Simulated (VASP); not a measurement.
# AlAs (F-43m) in VASP: notebook

The runs below take AlAs through single point, with PBE.

Everything below comes from runs of VASP 6.6.1. Logs are shortened: lines on timing, memory, paths and dates and some standing lists are left out, and cuts for length are marked.

## (1) The cell of the first run

It takes space group F-43m (No. 216, cubic). The conventional cell has a = 5.728 Å, b = 5.728 Å, c = 5.728 Å, α = 90.00°, β = 90.00°, γ = 90.00°. Within 3.3 Å of Al (site symmetry -43m) lie 4 As at 2.48 Å. Within 3.3 Å of As (site symmetry -43m) lie 4 Al at 2.48 Å.

## (2) Single point, PBE

INCAR reads:

```
PREC     = Accurate       # precision mode
ENCUT    = 500            # plane-wave cutoff, eV
EDIFF    = 1E-6           # SCF threshold, eV
ISMEAR   = 0              # smearing method
SIGMA    = 0.02           # smearing width, eV
LREAL    = F              # projectors in reciprocal space
LASPH    = T              # aspherical terms in the spheres
NELM     = 120            # most SCF steps
ALGO     = Normal         # electronic algorithm
ISIF     = 2              # what is computed and relaxed
LWAVE    = F              # write WAVECAR
LCHARG   = T              # write CHGCAR
GGA      = PE             # functional
LELF     = T              # ELF
LVHAR    = T            
NBANDS   = 11             # bands
GGA_COMPAT= F
```

KPOINTS reads:

```
Automatic mesh
0
Gamma
  8 8 8
```

POSCAR reads:

```
AlAs
1.0
    0.0000000000      2.8639378807      2.8639378807
    2.8639378807      0.0000000000      2.8639378807
    2.8639378807      2.8639378807      0.0000000000
Al As
1 1
Direct
    0.0000000000      0.0000000000      0.0000000000
    0.2500000000      0.2500000000      0.2500000000
```

Potentials or basis: VASP PAW PBE potentials, release 64 (Al, As).

On the command line:

```
> cat potpaw_PBE.64/Al/POTCAR potpaw_PBE.64/As/POTCAR > POTCAR
> mpirun -np 1 vasp_std > vasp.out
```

OUTCAR:

```text
PREC = Accurate
   ENCUT = 500
   EDIFF = 1E-6
   ISMEAR = 0
   LREAL = F
   LASPH = T
   NELM = 120
   ISIF = 2
   GGA = PE

 ion  position               nearest neighbor table
   1  0.000  0.000  0.000-   2 2.48   2 2.48   2 2.48   2 2.48
   2  0.250  0.250  0.250-   1 2.48   1 2.48   1 2.48   1 2.48

  LATTYP: Found a face centered cubic cell.
 ALAT       =     5.7278757614

  Lattice vectors:

 A1 = (   0.0000000000,   2.8639378807,   2.8639378807)
 A2 = (   2.8639378807,   0.0000000000,   2.8639378807)
 A3 = (   2.8639378807,   2.8639378807,   0.0000000000)

Analysis of symmetry for initial positions (statically):
=====================================================================
 Subroutine PRICEL returns:
 Original cell was already a primitive cell.

 Routine SETGRP: Setting up the symmetry group for a
 face centered cubic supercell.

 Subroutine GETGRP returns: Found 24 space group operations
 (whereof 24 operations were pure point group operations)
 out of a pool of 48 trial point group operations.

The static configuration has the point symmetry T_d .

Analysis of symmetry for dynamics (positions and initial velocities):
=====================================================================
 Subroutine PRICEL returns:
 Original cell was already a primitive cell.

 Routine SETGRP: Setting up the symmetry group for a
 face centered cubic supercell.

 Subroutine GETGRP returns: Found 24 space group operations
 (whereof 24 operations were pure point group operations)
 out of a pool of 48 trial point group operations.

The dynamic configuration has the point symmetry T_d .

 Subroutine INISYM returns: Found 24 space group operations
 (whereof 24 operations are pure point group operations),
 and found     1 'primitive' translations

----------------------------------------------------------------------------------------

                                     Primitive cell

  volume of cell :      46.9808

  direct lattice vectors                    reciprocal lattice vectors
     0.000000000  2.863937881  2.863937881    -0.174584792  0.174584792  0.174584792
     2.863937881  0.000000000  2.863937881     0.174584792 -0.174584792  0.174584792
     2.863937881  2.863937881  0.000000000     0.174584792  0.174584792 -0.174584792

  length of vectors
     4.050219793  4.050219793  4.050219793     0.302389730  0.302389730  0.302389730

  position of ions in fractional coordinates (direct lattice)
     0.000000000  0.000000000  0.000000000
     0.250000000  0.250000000  0.250000000

  ion indices of the primitive-cell ions
   primitive index   ion index
                 1           1
                 2           2

----------------------------------------------------------------------------------------

 KPOINTS: Automatic mesh

Automatic generation of k-mesh.
 Grid dimensions read from file:
 generate k-points for:    8    8    8

 Generating k-lattice:

  Cartesian coordinates                     Fractional coordinates (reciprocal lattice)
    -0.021823099  0.021823099  0.021823099     0.125000000  0.000000000  0.000000000
     0.021823099 -0.021823099  0.021823099     0.000000000  0.125000000  0.000000000
     0.021823099  0.021823099 -0.021823099     0.000000000  0.000000000  0.125000000

  Length of vectors
     0.037798716  0.037798716  0.037798716

  Shift w.r.t. Gamma in fractional coordinates (k-lattice)
     0.000000000  0.000000000  0.000000000

 Subroutine IBZKPT returns following result:
 ===========================================

 Found     29 irreducible k-points:

 Following reciprocal coordinates:
            Coordinates               Weight
  0.000000  0.000000  0.000000      1.000000
  0.125000  0.000000  0.000000      8.000000
  0.250000  0.000000  0.000000      8.000000
  0.375000  0.000000  0.000000      8.000000
  0.500000  0.000000  0.000000      4.000000
  0.125000  0.125000  0.000000      6.000000
[... 16 lines left out ...]
  0.500000  0.250000  0.125000     48.000000
 -0.375000  0.250000  0.125000     24.000000
 [... further k-points ...]
   k-points           NKPTS =     29   k-points in BZ     NKDIM =     29   number of bands    NBANDS=     11
   number of dos      NEDOS =    301   number of ions     NIONS =      2
   total plane-waves  NPLWV =  27000
   dimension x,y,z NGX =    30 NGY =   30 NGZ =   30
   dimension x,y,z NGXF=    60 NGYF=   60 NGZF=   60
   ions per type =               1   1
   NGX,Y,Z   is equivalent  to a cutoff of  12.31, 12.31, 12.31 a.u.
   NGXF,Y,Z  is equivalent  to a cutoff of  24.63, 24.63, 24.63 a.u.
 SYSTEM =  unknown system
   PREC   = accura    normal or accurate (medium, high low for compatibility)
   ISTART =      0    job   : 0-new  1-cont  2-samecut
   ICHARG =      2    charge: 1-file 2-atom 10-const
   ISPIN  =      1    spin polarized calculation?
   LNONCOLLINEAR =      F non collinear calculations
   LSORBIT =      F    spin-orbit coupling
   LASPH  =      T    aspherical Exc in radial PAW
   ENCUT  =  500.0 eV  36.75 Ry    6.06 a.u.   7.38  7.38  7.38*2*pi/ulx,y,z
   NELM   =    120;   NELMIN=  2; NELMDL= -5     # of ELM steps
   EDIFF  = 0.1E-05   stopping-criterion for ELM
   LREAL  =      F    real-space projection
   EDIFFG = 0.1E-04   stopping-criterion for IOM
   NSW    =      0    number of steps for IOM
   IBRION =     -1    ionic relax: 0-MD 1-quasi-New 2-CG
   NFREE  =      0    steps in history (QN), initial steepest desc. (CG)
   ISIF   =      2    stress and relaxation
   ISYM   =      2    0-nonsym 1-usesym 2-fastsym
   POTIM  = 0.5000    time-step for ionic-motion
   TEBEG  =    0.0;   TEEND  =   0.0 temperature during run
   PSTRESS=    0.0 pullay stress
   NELECT =       8.0000    total number of electrons
   NUPDOWN=      -1.0000    fix difference up-down
   EMIN   =  10.00;   EMAX   =-10.00  energy-range for DOS
   EFERMI =   0.00;   METHOD = LEGACY
   ISMEAR =     0;   SIGMA  =   0.02  broadening in eV -4-tet -1-fermi 0-gaus
   EFERMI_NEDOS =   21; number of points for ismear=-14 and -15
   IALGO  =     38    algorithm
   IMIX   =      4    mixing-type and parameters
     AMIX     =   0.40;   BMIX     =  1.00
     AMIX_MAG =   1.60;   BMIX_MAG =  1.00
  volume/ion in A,a.u.               =      23.49       158.52
  Fermi-wavevector in a.u.,A,eV,Ry     =   0.907398  1.714734 11.202649  0.823371
  Thomas-Fermi vector in A             =   2.031201
   LORBIT       =      0    0 simple, 1 ext, 2 COOP (PROOUT), +10 PAW based schemes
   GGA     = PE    functional components
   LHFCALC =     F    Hartree Fock is set to
   AEXX    =    0.0000 exact exchange contribution
   IVDW    =     0    specifies the selected vdW correction
   LEPSILON=     F    determine dielectric tensor
   LRPA    =     F    only Hartree local field effects (RPA)
 non-spin polarized calculation
 Gauss-broadening in eV      SIGMA  =   0.02
  energy-cutoff  :      500.00
  volume of cell :       46.98
 maximum number of plane-waves:      1243
 NGX is ok and might be reduce to    30

 number of electron       7.9999999 magnetization

 Free energy of the ion-electron system (eV)
  ---------------------------------------------------
  ext. energy  EPLUGINS =         0.00000000
  ---------------------------------------------------
  free energy    TOTEN  =        -9.38798298 eV

  energy without entropy =       -9.38798298  energy(sigma->0) =       -9.38798298

 E-fermi :   3.6742     XC(G=0):  -8.9046

 val. band max:        3.5939358709   @ k =   0.0000   0.0000   0.0000
 cond. band min:       5.0883529426   @ k =   0.5000   0.5000   0.0000
 fundamental gap:      1.4944170717
 Fermi energy:         3.6742391352

 k-point     1 :       0.0000    0.0000    0.0000
  band No.  band energies     occupation
      1      -8.0768      2.00000
      2       3.5939      2.00000
      3       3.5939      2.00000
      4       3.5939      2.00000
      5       5.3767      0.00000
      6       7.8209      0.00000
      7       7.8209      0.00000
      8       7.8209      0.00000
      9      12.2767      0.00000
     10      12.5362      0.00000
     11      12.5362      0.00000

 k-point     2 :       0.1250    0.0000    0.0000
  band No.  band energies     occupation
      1      -7.9308      2.00000
      2       2.1694      2.00000
      3       3.4384      2.00000
      4       3.4384      2.00000
      5       6.1761      0.00000
      6       8.0939      0.00000
      7       8.0939      0.00000
      8       8.1784      0.00000
      9      11.9542      0.00000
     10      11.9542      0.00000
     11      12.9966      0.00000

 k-point     3 :       0.2500    0.0000    0.0000
  band No.  band energies     occupation
      1      -7.5271      2.00000
      2       0.2697      2.00000
      3       3.1302      2.00000
      4       3.1302      2.00000
      5       6.0617      0.00000
      6       8.4389      0.00000
      7       8.4389      0.00000
      8       9.8409      0.00000
      9      11.8441      0.00000
     10      11.8441      0.00000
     11      12.8848      0.00000

 k-point     4 :       0.3750    0.0000    0.0000
  band No.  band energies     occupation
      1      -7.0095      2.00000
      2      -1.2187      2.00000
      3       2.8833      2.00000
      4       2.8833      2.00000
      5       5.7328      0.00000
      6       8.3524      0.00000
      7       8.3524      0.00000
      8      11.1868      0.00000
      9      13.0872      0.00000
     10      13.0872      0.00000
     11      13.1107      0.00000
[... 239 lines left out ...]
 k-point    22 :       0.3750    0.2500    0.1250
  band No.  band energies     occupation
      1      -7.1903      2.00000
      2      -0.1170      2.00000
      3       1.7142      2.00000
      4       2.6504      2.00000
      5       7.1486      0.00000
      6       7.6959      0.00000
      7       8.8667      0.00000
      8       9.9905      0.00000
      9      11.6318      0.00000
     10      13.8702      0.00000
     11      15.3772      0.00000

 k-point    23 :       0.5000    0.2500    0.1250
  band No.  band energies     occupation
      1      -6.7261      2.00000
      2      -1.0863      2.00000
      3       1.1429      2.00000
      4       2.2856      2.00000
      5       7.2008      0.00000
      6       7.9797      0.00000
      7       9.2826      0.00000
      8      10.3441      0.00000
      9      12.7635      0.00000
     10      13.9681      0.00000
     11      15.5871      0.00000

 k-point    24 :      -0.3750    0.2500    0.1250
  band No.  band energies     occupation
      1      -6.4890      2.00000
      2      -1.5398      2.00000
      3       0.9920      2.00000
      4       2.1108      2.00000
      5       7.1743      0.00000
      6       7.8048      0.00000
      7      10.1330      0.00000
      8      11.0969      0.00000
      9      11.8129      0.00000
     10      14.4571      0.00000
     11      15.6780      0.00000

 [... further k-points ...]

------------------------ aborting loop because EDIFF is reached ----------------------------------------

  FORCE on cell =-STRESS in cart. coord.  units (eV):
  Direction    XX          YY          ZZ          XY          YZ          ZX
  --------------------------------------------------------------------------------------
  -------------------------------------------------------------------------------------
  Total        0.0517110      0.0517110      0.0517110     -0.0000000      0.0000000      0.0000000
  in kB        1.7634875      1.7634875      1.7634875     -0.0000000      0.0000000      0.0000000
  external PRESSURE =       1.7634875 kB  Pullay stress =       0.0000000 kB

 VOLUME and BASIS-vectors are now :
 -----------------------------------------------------------------------------
  energy-cutoff  :      500.00
  volume of cell :       46.98
      direct lattice vectors                 reciprocal lattice vectors
     0.000000000  2.863937881  2.863937881    -0.174584792  0.174584792  0.174584792
     2.863937881  0.000000000  2.863937881     0.174584792 -0.174584792  0.174584792
     2.863937881  2.863937881  0.000000000     0.174584792  0.174584792 -0.174584792

 POSITION                                       TOTAL-FORCE (eV/Angst)
 -----------------------------------------------------------------------------------
      0.00000      0.00000      0.00000         0.000000      0.000000      0.000000
      1.43197      1.43197      1.43197        -0.000000     -0.000000     -0.000000
 -----------------------------------------------------------------------------------
    total drift:                               -0.000000     -0.000000     -0.000000

  FREE ENERGIE OF THE ION-ELECTRON SYSTEM (eV)
  ---------------------------------------------------
  free  energy   TOTEN  =        -9.3879829778 eV

  energy  without entropy=       -9.3879829778  energy(sigma->0) =       -9.38798298
```

Run time: 14 s. Hardware: 1 thread of Intel Xeon Platinum 8259CL at 2.50GHz (Skylake/Cascade Lake), shared host; peak memory 0.17 GiB.

Results:

- Free energy: -9.3880 eV
- Pressure: 0.2 GPa
- Band gap on the k mesh: 1.49 eV (least direct gap 1.78 eV)

## (3) Single point, PBE

INCAR reads:

```
SYSTEM = AlAs
ALGO     = Normal         ! electronic algorithm
EDIFF    = 1E-6           ! SCF threshold, eV
ENCUT    = 500            ! plane-wave cutoff, eV
GGA      = PE             ! functional
GGA_COMPAT= .False.      
ISIF     = 2              ! what is computed and relaxed
ISMEAR   = 0              ! smearing method
LASPH    = .True.         ! aspherical terms in the spheres
LCHARG   = .True.         ! write CHGCAR
LELF     = .True.         ! ELF
LREAL    = .False.        ! projectors in reciprocal space
LVHAR    = .True.       
LWAVE    = .False.        ! write WAVECAR
NBANDS   = 11             ! bands
NELM     = 120            ! most SCF steps
PREC     = Accurate       ! precision mode
SIGMA    = 0.02           ! smearing width, eV
```

KPOINTS reads:

```
k-points
0
Gamma
  8 8 8
  0 0 0
```

POSCAR is that of step 2.

Potentials or basis: VASP PAW PBE potentials, release 64 (Al, As).

On the command line:

```
> cat potpaw_PBE.64/Al/POTCAR potpaw_PBE.64/As/POTCAR > POTCAR
> mpirun -np 1 vasp_std > vasp.out
```

OUTCAR:

```text
SYSTEM = AlAs
   EDIFF = 1E-6
   ENCUT = 500
   GGA = PE
   ISIF = 2
   ISMEAR = 0
   LASPH = .True.
   LREAL = .False.
   NELM = 120
   PREC = Accurate

 ion  position               nearest neighbor table
   1  0.000  0.000  0.000-   2 2.48   2 2.48   2 2.48   2 2.48
   2  0.250  0.250  0.250-   1 2.48   1 2.48   1 2.48   1 2.48

  LATTYP: Found a face centered cubic cell.
 ALAT       =     5.7278757614

  Lattice vectors:

 A1 = (   0.0000000000,   2.8639378807,   2.8639378807)
 A2 = (   2.8639378807,   0.0000000000,   2.8639378807)
 A3 = (   2.8639378807,   2.8639378807,   0.0000000000)

Analysis of symmetry for initial positions (statically):
=====================================================================
 Subroutine PRICEL returns:
 Original cell was already a primitive cell.

 Routine SETGRP: Setting up the symmetry group for a
 face centered cubic supercell.

 Subroutine GETGRP returns: Found 24 space group operations
 (whereof 24 operations were pure point group operations)
 out of a pool of 48 trial point group operations.

The static configuration has the point symmetry T_d .

Analysis of symmetry for dynamics (positions and initial velocities):
[... 172 lines left out ...]
      4       3.5939      2.00000
      5       5.3767      0.00000
      6       7.8209      0.00000
      7       7.8209      0.00000
      8       7.8209      0.00000
      9      12.2767      0.00000
     10      12.5362      0.00000
     11      12.5362      0.00000
[... 309 lines left out ...]
 k-point    24 :      -0.3750    0.2500    0.1250
  band No.  band energies     occupation
      1      -6.4890      2.00000
      2      -1.5398      2.00000
      3       0.9920      2.00000
      4       2.1108      2.00000
      5       7.1743      0.00000
      6       7.8048      0.00000
      7      10.1330      0.00000
      8      11.0969      0.00000
      9      11.8129      0.00000
     10      14.4571      0.00000
     11      15.6780      0.00000

 [... further k-points ...]

------------------------ aborting loop because EDIFF is reached ----------------------------------------

  FORCE on cell =-STRESS in cart. coord.  units (eV):
  Direction    XX          YY          ZZ          XY          YZ          ZX
  --------------------------------------------------------------------------------------
  -------------------------------------------------------------------------------------
  Total        0.0517110      0.0517110      0.0517110     -0.0000000      0.0000000      0.0000000
  in kB        1.7634875      1.7634875      1.7634875     -0.0000000      0.0000000      0.0000000
  external PRESSURE =       1.7634875 kB  Pullay stress =       0.0000000 kB

 VOLUME and BASIS-vectors are now :
 -----------------------------------------------------------------------------
  energy-cutoff  :      500.00
  volume of cell :       46.98
      direct lattice vectors                 reciprocal lattice vectors
     0.000000000  2.863937881  2.863937881    -0.174584792  0.174584792  0.174584792
     2.863937881  0.000000000  2.863937881     0.174584792 -0.174584792  0.174584792
     2.863937881  2.863937881  0.000000000     0.174584792  0.174584792 -0.174584792

 POSITION                                       TOTAL-FORCE (eV/Angst)
 -----------------------------------------------------------------------------------
      0.00000      0.00000      0.00000         0.000000      0.000000      0.000000
      1.43197      1.43197      1.43197        -0.000000     -0.000000     -0.000000
 -----------------------------------------------------------------------------------
    total drift:                               -0.000000     -0.000000     -0.000000

  FREE ENERGIE OF THE ION-ELECTRON SYSTEM (eV)
  ---------------------------------------------------
  free  energy   TOTEN  =        -9.3879829778 eV

  energy  without entropy=       -9.3879829778  energy(sigma->0) =       -9.38798298
```

It took 13 s on 1 thread of Intel Xeon Platinum 8259CL at 2.50GHz (Skylake/Cascade Lake), shared host; peak memory 0.17 GiB.

What came out:

| Quantity | Value |
| --- | --- |
| Free energy | -9.3880 eV |
| Pressure | 0.2 GPa |
| Band gap on the k mesh | 1.49 eV (least direct gap 1.78 eV) |

Levels at points of the mesh, in eV from the valence-band top:
| k point | band 1 | band 2 | band 3 | band 4 | band 5 | band 6 | band 7 | band 8 |
| --- | --- | --- | --- | --- | --- | --- | --- | --- |
| (0.00, 0.00, 0.00) | -11.67 | 0.00 | 0.00 | 0.00 | 1.78 | 4.23 | 4.23 | 4.23 |
| (0.50, 0.00, 0.00) | -10.33 | -5.42 | -0.80 | -0.80 | 2.01 | 4.65 | 4.65 | 7.68 |
| (0.50, 0.50, 0.00) | -9.81 | -5.31 | -2.10 | -2.10 | 1.49 | 2.29 | 10.06 | 10.06 |

A k mesh can miss the band edges.
